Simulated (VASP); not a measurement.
SbC30 (a cell with a defect), 31 atoms in the cell. The cell holds a defect, 31 atoms: a = 6.186 Å, b = 6.186 Å, c = 6.186 Å, α = 109.47°, β = 109.47°, γ = 109.47°. 

* Program: VASP 6.6.1
* Task: single point
* Functional: PBE
* Potentials or basis: VASP PAW PBE potentials, release 64 (C, Sb)
* Cutoff: 520 eV
* k mesh: 1 × 1 × 1, shifted
* Occupations: gaussian, width 0.01 eV
* Spin: collinear spin
* Fixed moment: 2 μB
* Dipole correction: no
* Charge: 1
* Further INCAR settings: LREAL = Auto; ALGO = Normal; EDIFF = 1e-06; NBANDS = 88; NELECT = 124.0

Potentials or basis: VASP PAW PBE potentials, release 64 (C, Sb).

Launch:

```console
$ cat potpaw_PBE.64/C/POTCAR potpaw_PBE.64/Sb/POTCAR > POTCAR
$ mpirun -np 1 vasp_std > vasp.out
```

Hardware: 1 thread of Intel Xeon 8259CL, with other jobs on the host.

Problem. How long does it take, and how much memory?

Solution. Wall time 3.2 min on 1 thread of Intel Xeon 8259CL, with other jobs on the host, peak memory 0.39 GiB. Counts: scf iterations 16, k points 1.
